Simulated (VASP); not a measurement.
# LiBiSe2 (R-3m) in VASP: further runs, part 3 of 3

VASP 6.6.1. Earlier steps stand in the parts before.

### 5 Single point, r2SCAN

The input, POSCAR:

```
LiBiSe2
1.0
    2.0599089268      1.1892889734      6.6134011414
   -2.0599089268      1.1892889734      6.6134011414
    0.0000000000     -2.3785779468      6.6134011414
Li Bi Se
1 1 2
Direct
    1.0000000000      0.0000000000      0.0000000000
    0.5000000000      0.5000000000      0.5000000000
    0.2543314314      0.2543314314      0.2543314314
    0.7456685686      0.7456685686      0.7456685686
```

The input, INCAR.step1:

```
ALGO = Normal
EDIFF = 1E-4
ENCUT = 520
GGA = PE
ISMEAR = 0
LASPH = T
LCHARG = F
LREAL = F
LWAVE = T
NBANDS = 23
NELM = 60
PREC = Accurate
SIGMA = 0.01
```

The input, INCAR.step2:

```
ALGO = Normal
EDIFF = 1E-6
ENCUT = 520
ISIF = 2
ISMEAR = 0
ISTART = 1
LASPH = T
LCHARG = T
LELF = T
LMIXTAU = T
LREAL = F
LVHAR = T
LWAVE = F
METAGGA = R2SCAN
NBANDS = 23
NELM = 60
PREC = Accurate
SIGMA = 0.01
```

The input, KPOINTS:

```
k-points
0
Gamma
  8 8 8
```

Potentials or basis: VASP PAW PBE potentials, release 64 (Li_sv, Bi_d, Se).

Command:

```
> cat potpaw_PBE.64/Li_sv/POTCAR potpaw_PBE.64/Bi_d/POTCAR potpaw_PBE.64/Se/POTCAR > POTCAR
> cp INCAR.step1 INCAR
> mpirun -np 1 vasp_std > vasp.out
> cp INCAR.step2 INCAR
> mpirun -np 1 vasp_std > vasp.out
```

OUTCAR:

```text
EDIFF = 1E-6
   ENCUT = 520
   ISIF = 2
   ISMEAR = 0
   ISTART = 1
   LASPH = T
   LREAL = F
   METAGGA = R2SCAN
   NELM = 60
   PREC = Accurate

 ion  position               nearest neighbor table
   1  0.000  0.000  0.000-
   2  0.500  0.500  0.500-   3 2.95   3 2.95   4 2.95   4 2.95   3 2.95   4 2.95
   3  0.254  0.254  0.254-   2 2.95   2 2.95   2 2.95
   4  0.746  0.746  0.746-   2 2.95   2 2.95   2 2.95

  LATTYP: Found a trigonal (rhomboedric) cell.
 ALAT       =     7.0281368588
 COS(alpha) =     0.8281911167

  Lattice vectors:

 A1 = (   2.0599089268,   1.1892889734,   6.6134011414)
 A2 = (  -2.0599089268,   1.1892889734,   6.6134011414)
 A3 = (   0.0000000000,  -2.3785779468,   6.6134011414)

Analysis of symmetry for initial positions (statically):
=====================================================================
 Subroutine PRICEL returns:
 Original cell was already a primitive cell.

 Routine SETGRP: Setting up the symmetry group for a
[... 169 lines left out ...]
  free energy    TOTEN  =       -92.80491443 eV

  energy without entropy =      -92.80491443  energy(sigma->0) =      -92.80491443

 E-fermi :   3.9999     XC(G=0):  -9.7216

 val. band max:        3.7852061308   @ k =   0.5000   0.5000   0.5000
 cond. band min:       5.1800184031   @ k =   0.5000   0.5000   0.5000
 fundamental gap:      1.3948122723
 Fermi energy:         3.9999047077

 k-point     1 :       0.0000    0.0000    0.0000
  band No.  band energies     occupation
      1     -43.6811      2.00000
      2     -19.8250      2.00000
      3     -19.8250      2.00000
      4     -19.8166      2.00000
      5     -19.8048      2.00000
      6     -19.8048      2.00000
[... 613 lines left out ...]
     22      11.8878      0.00000
     23      12.0798      0.00000

 [... further k-points ...]

------------------------ aborting loop because EDIFF is reached ----------------------------------------

  FORCE on cell =-STRESS in cart. coord.  units (eV):
  Direction    XX          YY          ZZ          XY          YZ          ZX
  --------------------------------------------------------------------------------------
  -------------------------------------------------------------------------------------
  Total       -0.0963103     -0.0963103     -0.0516164      0.0000000     -0.0000000      0.0000000
  in kB       -1.5873469     -1.5873469     -0.8507198      0.0000000     -0.0000000      0.0000000
  external PRESSURE =      -1.3418046 kB  Pullay stress =       0.0000000 kB

 VOLUME and BASIS-vectors are now :
 -----------------------------------------------------------------------------
  energy-cutoff  :      520.00
  volume of cell :       97.21
      direct lattice vectors                 reciprocal lattice vectors
     2.059908927  1.189288973  6.613401141     0.242729178  0.140139756  0.050402709
    -2.059908927  1.189288973  6.613401141    -0.242729178  0.140139756  0.050402709
     0.000000000 -2.378577947  6.613401141     0.000000000 -0.280279512  0.050402709

 POSITION                                       TOTAL-FORCE (eV/Angst)
 -----------------------------------------------------------------------------------
      0.00000      0.00000      0.00000         0.000000      0.000000     -0.000000
      0.00000      0.00000      9.92010        -0.000000      0.000000     -0.000000
      0.00000      0.00000      5.04599         0.000000     -0.000000      0.020351
      0.00000      0.00000     14.79422         0.000000      0.000000     -0.020351
 -----------------------------------------------------------------------------------
    total drift:                               -0.000000     -0.000000      0.000000

  FREE ENERGIE OF THE ION-ELECTRON SYSTEM (eV)
  ---------------------------------------------------
  free  energy   TOTEN  =       -92.8049144321 eV

  energy  without entropy=      -92.8049144321  energy(sigma->0) =      -92.80491443
```

It took 25 min on 1 thread of Intel Xeon Platinum 8488C (Sapphire Rapids), shared host; peak memory 0.53 GiB.

Results:

```
Free energy            : -92.8049 eV
Largest force          : 0.020 eV/Å
Band gap on the k mesh : 1.39 eV
```

Forces on the atoms (eV/Å):
```
Li   0.000  0.000  0.000
Bi   0.000  0.000  0.000
Se   0.000  0.000  0.020
Se   0.000  0.000 -0.020
```

Caveat: the cutoff is under 1.25 times the usual one of these potentials, so pressure, stress and relaxed cells hold a basis-set (Pulay) error; the PAW data sets were made with another functional, which shifts forces and pressure a little; spin-orbit coupling is left out, which moves the levels of the heavy elements. A k mesh can miss the band edges.

### 6 Relaxation of cell and atoms, r2SCAN

This run uses another cell than the first one, of 24.57 Å³/atom.

The input, POSCAR:

```
LiBiSe2
1.0
    2.0698498512      1.1950283688      6.6217657026
   -2.0698498512      1.1950283688      6.6217657026
    0.0000000000     -2.3900567376      6.6217657026
Li Bi Se
1 1 2
Direct
    1.0000000000      0.0000000000      0.0000000000
    0.5000000000      0.5000000000      0.5000000000
    0.2550503263      0.2550503263      0.2550503263
    0.7449496737      0.7449496737      0.7449496737
```

The input, INCAR.step1:

```
ALGO     = Normal         # electronic algorithm
EDIFF    = 1E-4           # SCF threshold, eV
ENCUT    = 600            # plane-wave cutoff, eV
GGA      = PE             # functional
ISMEAR   = -1             # smearing method
LASPH    = T              # aspherical terms in the spheres
LCHARG   = F              # write CHGCAR
LREAL    = F              # projectors in reciprocal space
LWAVE    = T              # write WAVECAR
NELM     = 100            # most SCF steps
PREC     = Accurate       # precision mode
SIGMA    = 0.02           # smearing width, eV
```

The input, INCAR.step2:

```
ALGO     = Normal         # electronic algorithm
EDIFF    = 1E-7           # SCF threshold, eV
EDIFFG   = -0.005         # ionic threshold
ENCUT    = 600            # plane-wave cutoff, eV
IBRION   = 2              # ionic algorithm
ISIF     = 3              # what is computed and relaxed
ISMEAR   = -1             # smearing method
ISTART   = 1            
LASPH    = T              # aspherical terms in the spheres
LCHARG   = F              # write CHGCAR
LMIXTAU  = T            
LREAL    = F              # projectors in reciprocal space
LWAVE    = F              # write WAVECAR
METAGGA  = R2SCAN         # meta-GGA
NELM     = 100            # most SCF steps
NSW      = 80             # ionic steps
PREC     = Accurate       # precision mode
SIGMA    = 0.02           # smearing width, eV
```

The input, KPOINTS:

```
k-points
0
Gamma
  6 6 6
```

Potentials or basis: VASP PAW PBE potentials, release 64 (Li_sv, Bi_d, Se).

Command:

```
> cat potpaw_PBE.64/Li_sv/POTCAR potpaw_PBE.64/Bi_d/POTCAR potpaw_PBE.64/Se/POTCAR > POTCAR
> cp INCAR.step1 INCAR
> mpirun -np 1 vasp_std > vasp.out
> cp INCAR.step2 INCAR
> mpirun -np 1 vasp_std > vasp.out
```

Wall time 24 min (1 thread of Intel Xeon 6975P-C (Granite Rapids), shared host); peak memory 0.54 GiB.

Results (log left out):

| Property | Result |
| --- | --- |
| Free energy | -92.8032 eV |
| Relaxed volume | 24.17 Å³/atom |
| Relaxed cell | a = 7.011 Å, b = 7.011 Å, c = 7.011 Å, α = 34.12°, β = 34.12°, γ = 34.12° |
| Space group after relaxing (to 0.1 Å) | R-3m (No. 166) |
| Energy gained by relaxing | 1.5 meV/atom |
| Ionic steps | 6 |
| Pressure after relaxing | 0.0 GPa |
| Largest force after relaxing | 0.005 eV/Å |
| Band gap on the k mesh | 1.38 eV |

Forces in eV/Å, atoms in the order of the input:
```
Li   0.000  0.000  0.000
Bi   0.000  0.000  0.000
Se   0.000  0.000 -0.005
Se   0.000  0.000  0.005
```

Step by step:
```csv
step,energy change (eV),largest force (eV/Å),pressure (GPa),volume (Å³)
1,0.0000,0.1256,-1.00,98.27
2,-0.0053,0.0449,0.38,96.10
3,-0.0060,0.0024,0.03,96.62
4,-0.0060,0.0010,0.00,96.67
5,-0.0060,0.0022,0.00,96.67
6,-0.0060,0.0045,0.00,96.67
```

Final structure:
```
Li Bi Se
1.0
     2.05676    1.18747    6.59669
    -2.05676    1.18747    6.59669
     0.00000   -2.37494    6.59669
Li Bi Se
1 1 2
Direct
  0.00000 0.00000 0.00000
  0.50000 0.50000 0.50000
  0.25482 0.25482 0.25482
  0.74518 0.74518 0.74518
```

Levels at points of the mesh, in eV from the valence-band top:
| k point | band 11 | band 12 | band 13 | band 14 | band 15 | band 16 | band 17 | band 18 | band 19 |
| --- | --- | --- | --- | --- | --- | --- | --- | --- | --- |
| (0.00, 0.00, 0.00) | -1.42 | -1.42 | -1.36 | -1.06 | -1.06 | 1.66 | 2.36 | 2.36 | 6.48 |
| (0.50, 0.00, 0.00) | -3.44 | -2.80 | -2.59 | -1.61 | -1.09 | 2.23 | 3.71 | 4.14 | 5.65 |
| (0.50, 0.50, 0.00) | -3.07 | -2.97 | -2.11 | -0.99 | -0.95 | 1.88 | 2.80 | 3.17 | 4.56 |
| (0.50, 0.50, 0.50) | -1.59 | -1.59 | -0.89 | -0.89 | 0.00 | 1.38 | 2.52 | 2.52 | 5.58 |

Caveat: the cutoff is under 1.25 times the usual one of these potentials, so pressure, stress and relaxed cells hold a basis-set (Pulay) error; the PAW data sets were made with another functional, which shifts forces and pressure a little; spin-orbit coupling is left out, which moves the levels of the heavy elements. A k mesh can miss the band edges.

### 7 Overview

| task | level | potentials or basis | cell | k mesh | cutoff (eV) | smearing | gap on the mesh (eV) | pressure (GPa) | relaxed volume (Å³/atom) | largest force (eV/Å) |
| --- | --- | --- | --- | --- | --- | --- | --- | --- | --- | --- |
| single point | LDA | VASP PAW LDA potentials, release 64 (Li_sv, Bi_d, Se) | a = 7.028 Å, angles 34.1°, 4 atoms, atomic positions A | 8 × 8 × 8 | 520 | gaussian 0.01 eV | 0.92 | - | - | 0.06 |
| single point | PBE | VASP PAW PBE potentials, release 64 (Li_sv, Bi_d, Se) | a = 7.040 Å, angles 34.2°, 4 atoms, atomic positions B | 8 × 8 × 8 | 520 | fermi-dirac 0.02 eV | 1.01 | - | - | - |
| relaxation of cell and atoms | PBEsol | VASP PAW PBE potentials, release 64 (Li_sv, Bi_d, Se) | relaxed from a = 7.040 Å, angles 34.2°, 4 atoms, atomic positions B | 6 × 6 × 6 | 600 | fermi-dirac 0.02 eV | 0.89 | 0.0 | 23.40 | - |
| single point | r2SCAN | VASP PAW PBE potentials, release 64 (Li_sv, Bi_d, Se) | a = 7.028 Å, angles 34.1°, 4 atoms, atomic positions A | 8 × 8 × 8 | 520 | gaussian 0.01 eV | 1.39 | - | - | 0.02 |
| relaxation of cell and atoms | r2SCAN | VASP PAW PBE potentials, release 64 (Li_sv, Bi_d, Se) | relaxed from a = 7.040 Å, angles 34.2°, 4 atoms, atomic positions B | 6 × 6 × 6 | 600 | fermi-dirac 0.02 eV | 1.38 | 0.0 | 24.17 | - |

Alike in all rows: no spin polarisation.

Caveats: the cutoff is under 1.25 times the usual one of these potentials, so pressure, stress and relaxed cells hold a basis-set (Pulay) error; spin-orbit coupling is left out, which moves the levels of the heavy elements; the PAW data sets were made with another functional, which shifts forces and pressure a little (at least some runs).

Absolute energies hang on the potentials; compare differences alone.
